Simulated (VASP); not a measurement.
Input of a VASP 6.6.1 run:

INCAR

```
SYSTEM = HC
PREC = Accurate
ENCUT = 640
EDIFF = 1E-7
ISMEAR = 0
SIGMA = 0.005
LREAL = .False.
LASPH = .True.
NELM = 200
ALGO = Normal
ISIF = 2
LWAVE = .False.
LCHARG = .False.
ISPIN = 2
MAGMOM = 1 0
LORBIT = 11
GGA = PS
IBRION = 2
NSW = 100
EDIFFG = -0.01
ISYM = 0
GGA_COMPAT = .False.
NELMIN = 4
NELMDL = -8
```

Contents of KPOINTS:

```
regular mesh
0
Gamma
  1 1 1
  0 0 0
```

POSCAR

```
HC
1.0
   15.0000000000      0.0000000000      0.0000000000
    0.0000000000     15.5000000000      0.0000000000
    0.0000000000      0.0000000000     16.0000000000
C H
1 1
Direct
    0.5017982093      0.4990469909      0.4667333543
    0.4982017907      0.5009530091      0.5332666457
```

Potentials or basis: VASP PAW PBE potentials, release 64 (C, H).

Launch:

```bash
$ cat potpaw_PBE.64/C/POTCAR potpaw_PBE.64/H/POTCAR > POTCAR
$ mpirun -np 8 vasp_gam > vasp.out
```

(1) Predict the net moment.

(2) What does it give for the gap between the frontier levels?

(3) What does it give for the site moments?

(4) What does it give for the energy gained by relaxing?

Answers

(1) 1.00 μB per cell.

(2) 0.43 eV.

(3) C +0.49; H -0.01 μB.

(4) 42.0 meV/atom.

Time and hardware: the PBEsol relaxation behind this (2 atoms in its input) took 11 min of wall time on 8 MPI ranks of Intel Xeon Platinum 8488C (Sapphire Rapids). The host was shared with other jobs.
